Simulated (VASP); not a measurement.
# NbSb (WC type) (P-6m2) in VASP: single point with PBE

Aim: the single point of NbSb (WC type) with PBE.

Program: VASP 6.6.1. These are calculated values, not measurements. Logs are shortened: lines on timing, memory, paths and dates and some standing lists are left out, and cuts for length are marked.

## (1) The cell of the first run

Symmetry: P-6m2, No. 187, hexagonal system. The conventional cell has a = 3.596 Å, b = 3.596 Å, c = 3.813 Å, α = 90.00°, β = 90.00°, γ = 120.00°. Nb (site symmetry -6m2) has 6 Sb at 2.82 Å and 8 Nb at 3.60 to 3.81 Å within 3.9 Å. Sb (site symmetry -6m2) has 6 Nb at 2.82 Å and 8 Sb at 3.60 to 3.81 Å within 3.9 Å.

## (2) Single point, PBE

POSCAR reads:

```
NbSb
1.0
    3.5955245195      0.0000000000      0.0000000000
   -1.7977622598      3.1138155738      0.0000000000
    0.0000000000      0.0000000000      3.8131774456
Nb Sb
1 1
Direct
    0.0000000000      0.0000000000      0.0000000000
    0.3333333333      0.6666666667      0.5000000000
```

INCAR.step1 reads:

```
ALGO = Normal
EDIFF = 1E-6
ENCUT = 520
GGA = PE
ISIF = 2
ISMEAR = -1
LASPH = T
LCHARG = T
LMAXMIX = 4
LREAL = F
LWAVE = F
NBANDS = 16
NELM = 80
PREC = Accurate
SIGMA = 0.05
```

KPOINTS.step1 reads:

```
k-points
0
Gamma
  11 11 10
```

INCAR.step2 reads:

```
ALGO = Normal
EDIFF = 1E-6
ENCUT = 520
GGA = PE
ICHARG = 11
ISIF = 2
ISMEAR = -5
LASPH = T
LCHARG = F
LMAXMIX = 4
LORBIT = 10
LREAL = F
LWAVE = F
NEDOS = 1001
NELM = 80
PREC = Accurate
SIGMA = 0.05
```

KPOINTS.step2 reads:

```
k-points
0
Gamma
  17 17 15
```

Potentials or basis: VASP PAW PBE potentials, release 64 (Nb_sv, Sb).

Command:

```sh
$ cat potpaw_PBE.64/Nb_sv/POTCAR potpaw_PBE.64/Sb/POTCAR > POTCAR
$ cp INCAR.step1 INCAR
$ cp KPOINTS.step1 KPOINTS
$ mpirun -np 1 vasp_std > vasp.out
$ cp INCAR.step2 INCAR
$ cp KPOINTS.step2 KPOINTS
$ mpirun -np 1 vasp_std > vasp.out
```

OUTCAR:

```text
EDIFF = 1E-6
   ENCUT = 520
   GGA = PE
   ICHARG = 11
   ISIF = 2
   ISMEAR = -5
   LASPH = T
   LORBIT = 10
   LREAL = F
   NELM = 80
   PREC = Accurate

 ion  position               nearest neighbor table
   1  0.000  0.000  0.000-   2 2.82   2 2.82   2 2.82   2 2.82   2 2.82   2 2.82
   2  0.333  0.667  0.500-   1 2.82   1 2.82   1 2.82   1 2.82   1 2.82   1 2.82

  LATTYP: Found a hexagonal cell.
 ALAT       =     3.5955245195
 C/A-ratio  =     1.0605344018

  Lattice vectors:

 A1 = (   3.5955245195,   0.0000000000,   0.0000000000)
 A2 = (  -1.7977622598,   3.1138155738,   0.0000000000)
 A3 = (   0.0000000000,   0.0000000000,   3.8131774456)

Analysis of symmetry for initial positions (statically):
=====================================================================
 Subroutine PRICEL returns:
 Original cell was already a primitive cell.

 Routine SETGRP: Setting up the symmetry group for a
 hexagonal supercell.

 Subroutine GETGRP returns: Found 12 space group operations
 (whereof 12 operations were pure point group operations)
 out of a pool of 24 trial point group operations.

The static configuration has the point symmetry D_3h.

Analysis of symmetry for dynamics (positions and initial velocities):
=====================================================================
 Subroutine PRICEL returns:
 Original cell was already a primitive cell.

 Routine SETGRP: Setting up the symmetry group for a
 hexagonal supercell.

 Subroutine GETGRP returns: Found 12 space group operations
 (whereof 12 operations were pure point group operations)
 out of a pool of 24 trial point group operations.

The dynamic configuration has the point symmetry D_3h.

 Subroutine INISYM returns: Found 12 space group operations
 (whereof 12 operations are pure point group operations),
 and found     1 'primitive' translations

----------------------------------------------------------------------------------------

                                     Primitive cell

  volume of cell :      42.6916

  direct lattice vectors                    reciprocal lattice vectors
     3.595524520  0.000000000  0.000000000     0.278123538  0.160574699  0.000000000
    -1.797762260  3.113815574  0.000000000     0.000000000  0.321149399  0.000000000
     0.000000000  0.000000000  3.813177446     0.000000000  0.000000000  0.262248483

  length of vectors
     3.595524520  3.595524520  3.813177446     0.321149399  0.321149399  0.262248483

  position of ions in fractional coordinates (direct lattice)
     0.000000000  0.000000000  0.000000000
     0.333333333  0.666666667  0.500000000

  ion indices of the primitive-cell ions
   primitive index   ion index
                 1           1
                 2           2

----------------------------------------------------------------------------------------

 KPOINTS: k-points

Automatic generation of k-mesh.
 Grid dimensions read from file:
 generate k-points for:   17   17   15

 Generating k-lattice:

  Cartesian coordinates                     Fractional coordinates (reciprocal lattice)
     0.016360208  0.009445571  0.000000000     0.058823529  0.000000000  0.000000000
     0.000000000  0.018891141  0.000000000     0.000000000  0.058823529  0.000000000
     0.000000000  0.000000000  0.017483232     0.000000000  0.000000000  0.066666667

  Length of vectors
     0.018891141  0.018891141  0.017483232

  Shift w.r.t. Gamma in fractional coordinates (k-lattice)
     0.000000000  0.000000000  0.000000000

 TETIRR: Found   4318 inequivalent tetrahedra from    26010

 Subroutine IBZKPT returns following result:
 ===========================================

 Found    264 irreducible k-points:

 Following reciprocal coordinates:
            Coordinates               Weight
  0.000000  0.000000  0.000000      1.000000
  0.058824 -0.000000  0.000000      6.000000
  0.117647 -0.000000  0.000000      6.000000
  0.176471 -0.000000  0.000000      6.000000
  0.235294 -0.000000  0.000000      6.000000
  0.294118 -0.000000  0.000000      6.000000
[... 16 lines left out ...]
  0.411765  0.117647  0.000000     12.000000
  0.176471  0.176471  0.000000      6.000000
 [... further k-points ...]
   k-points           NKPTS =    264   k-points in BZ     NKDIM =    264   number of bands    NBANDS=     13
   number of dos      NEDOS =   1001   number of ions     NIONS =      2
   total plane-waves  NPLWV =  21952
   dimension x,y,z NGX =    28 NGY =   28 NGZ =   28
   dimension x,y,z NGXF=    56 NGYF=   56 NGZF=   56
   ions per type =               1   1
   NGX,Y,Z   is equivalent  to a cutoff of  12.95, 12.95, 12.21 a.u.
   NGXF,Y,Z  is equivalent  to a cutoff of  25.89, 25.89, 24.41 a.u.
 SYSTEM =  unknown system
   PREC   = accura    normal or accurate (medium, high low for compatibility)
   ISTART =      0    job   : 0-new  1-cont  2-samecut
   ICHARG =     11    charge: 1-file 2-atom 10-const
   ISPIN  =      1    spin polarized calculation?
   LNONCOLLINEAR =      F non collinear calculations
   LSORBIT =      F    spin-orbit coupling
   LASPH  =      T    aspherical Exc in radial PAW
   ENCUT  =  520.0 eV  38.22 Ry    6.18 a.u.   6.69  6.69  7.09*2*pi/ulx,y,z
   NELM   =     80;   NELMIN=  2; NELMDL=  0     # of ELM steps
   EDIFF  = 0.1E-05   stopping-criterion for ELM
   LREAL  =      F    real-space projection
   EDIFFG = 0.1E-04   stopping-criterion for IOM
   NSW    =      0    number of steps for IOM
   IBRION =     -1    ionic relax: 0-MD 1-quasi-New 2-CG
   NFREE  =      0    steps in history (QN), initial steepest desc. (CG)
   ISIF   =      2    stress and relaxation
   ISYM   =      2    0-nonsym 1-usesym 2-fastsym
   POTIM  = 0.5000    time-step for ionic-motion
   TEBEG  =    0.0;   TEEND  =   0.0 temperature during run
   PSTRESS=    0.0 pullay stress
   NELECT =      18.0000    total number of electrons
   NUPDOWN=      -1.0000    fix difference up-down
   EMIN   =  10.00;   EMAX   =-10.00  energy-range for DOS
   EFERMI =   0.00;   METHOD = LEGACY
   ISMEAR =    -5;   SIGMA  =   0.05  broadening in eV -4-tet -1-fermi 0-gaus
   EFERMI_NEDOS =   21; number of points for ismear=-14 and -15
   IALGO  =     38    algorithm
   IMIX   =      4    mixing-type and parameters
     AMIX     =   0.40;   BMIX     =  1.00
     AMIX_MAG =   1.60;   BMIX_MAG =  1.00
  volume/ion in A,a.u.               =      21.35       144.05
  Fermi-wavevector in a.u.,A,eV,Ry     =   1.227585  2.319799 20.503506  1.506965
  Thomas-Fermi vector in A             =   2.362543
   LORBIT       =     10    0 simple, 1 ext, 2 COOP (PROOUT), +10 PAW based schemes
   GGA     = PE    functional components
   LHFCALC =     F    Hartree Fock is set to
   AEXX    =    0.0000 exact exchange contribution
   IVDW    =     0    specifies the selected vdW correction
   LEPSILON=     F    determine dielectric tensor
   LRPA    =     F    only Hartree local field effects (RPA)
 non-spin polarized calculation
 Fermi weights with tetrahedron method with Bloechl corrections
  energy-cutoff  :      520.00
  volume of cell :       42.69
 maximum number of plane-waves:      1178
 NGX is ok and might be reduce to    28

 number of electron      17.9999999 magnetization

 Free energy of the ion-electron system (eV)
  ---------------------------------------------------
  ext. energy  EPLUGINS =         0.00000000
  ---------------------------------------------------
  free energy    TOTEN  =       -14.69301503 eV

  energy without entropy =      -14.69301503  energy(sigma->0) =      -14.69301503

 E-fermi :  10.2037     XC(G=0): -11.3812

 val. band max:       10.2888681760   @ k =   0.4118   0.0588   0.0000
 cond. band min:      10.2173080270   @ k =   0.0588   0.0588   0.4667
 fundamental gap:     -0.0715601490
 Fermi energy:        10.2036958587

 k-point     1 :       0.0000    0.0000    0.0000
  band No.  band energies     occupation
      1     -44.8636      2.00000
      2     -21.0140      2.00000
      3     -20.8329      2.00000
      4     -20.8329      2.00000
      5      -1.4938      2.00000
      6       7.9583      2.00000
      7       8.8652      2.00000
      8       8.8652      2.00000
      9       9.6931      2.00000
     10      11.1028      0.00000
     11      11.1028      0.00000
     12      15.0255      0.00000
     13      15.0283      0.00000

 k-point     2 :       0.0588   -0.0000    0.0000
  band No.  band energies     occupation
      1     -44.8632      2.00000
      2     -21.0130      2.00000
      3     -20.8385      2.00000
      4     -20.8342      2.00000
      5      -1.4400      2.00000
      6       7.9731      2.00000
      7       8.7590      2.00000
      8       8.9062      2.00000
      9       9.4893      2.00000
     10      11.0915      0.00000
     11      11.3649      0.00000
     12      14.5199      0.00000
     13      14.8662      0.00000

 k-point     3 :       0.1176   -0.0000    0.0000
  band No.  band energies     occupation
      1     -44.8620      2.00000
      2     -21.0101      2.00000
      3     -20.8547      2.00000
      4     -20.8381      2.00000
      5      -1.2806      2.00000
      6       7.9416      2.00000
      7       8.5355      2.00000
      8       9.0263      2.00000
      9       9.0984      2.00000
     10      11.0593      0.00000
     11      11.9255      0.00000
     12      13.7244      0.00000
     13      14.4754      0.00000
[... 305 lines left out ...]
 k-point    23 :       0.4118    0.1176    0.0000
  band No.  band energies     occupation
      1     -44.8508      2.00000
      2     -20.9897      2.00000
      3     -20.9834      2.00000
      4     -20.8860      2.00000
      5       0.9877      2.00000
      6       4.7944      2.00000
      7       7.7084      2.00000
      8       7.9979      2.00000
      9      10.3738      0.47785
     10      10.5149      0.00000
     11      12.0593      0.00000
     12      12.7517      0.00000
     13      15.4287      0.00000

 k-point    24 :       0.1765    0.1765    0.0000
  band No.  band energies     occupation
      1     -44.8551      2.00000
      2     -20.9938      2.00000
      3     -20.9357      2.00000
      4     -20.8697      2.00000
      5      -0.1647      2.00000
      6       6.4180      2.00000
      7       8.0843      2.00000
      8       8.3915      2.00000
      9       9.6096      2.00000
     10      10.6833      0.00000
     11      12.0786      0.00000
     12      12.8834      0.00000
     13      14.2509      0.00000

 [... further k-points ...]
[... 5 lines left out ...]
  --------------------------------------------------------------------------------------
  -------------------------------------------------------------------------------------
  Total       -0.0829696     -0.0829696     -0.2014300      0.0000000     -0.0000000     -0.0000000
  in kB       -3.1137770     -3.1137770     -7.5594908      0.0000000     -0.0000000     -0.0000000
  external PRESSURE =      -4.5956816 kB  Pullay stress =       0.0000000 kB

 VOLUME and BASIS-vectors are now :
 -----------------------------------------------------------------------------
  energy-cutoff  :      520.00
  volume of cell :       42.69
      direct lattice vectors                 reciprocal lattice vectors
     3.595524520  0.000000000  0.000000000     0.278123538  0.160574699  0.000000000
    -1.797762260  3.113815574  0.000000000     0.000000000  0.321149399  0.000000000
     0.000000000  0.000000000  3.813177446     0.000000000  0.000000000  0.262248483

 POSITION                                       TOTAL-FORCE (eV/Angst)
 -----------------------------------------------------------------------------------
      0.00000      0.00000      0.00000         0.000000     -0.000000      0.000000
     -0.00000      2.07588      1.90659        -0.000000      0.000000      0.000000
 -----------------------------------------------------------------------------------
    total drift:                               -0.000033      0.000019     -0.000000

  FREE ENERGIE OF THE ION-ELECTRON SYSTEM (eV)
  ---------------------------------------------------
  free  energy   TOTEN  =       -14.6930150261 eV

  energy  without entropy=      -14.6930150261  energy(sigma->0) =      -14.69301503

 total charge

# of ion       s       p       d       tot
------------------------------------------
    1        2.134   5.984   2.495  10.613
    2        1.105   1.392   0.065   2.563
--------------------------------------------------
tot          3.239   7.376   2.560  13.176
```

Wall time 1.9 min (1 thread of Intel Xeon Platinum 8259CL at 2.50GHz (Skylake/Cascade Lake), shared host); peak memory 0.28 GiB.

What came out:

| Quantity | Value |
| --- | --- |
| Valence electrons inside the program's atomic spheres | Nb 10.61; Sb 2.56 |

Caveat: spin-orbit coupling is left out, which moves the levels of the heavy elements.
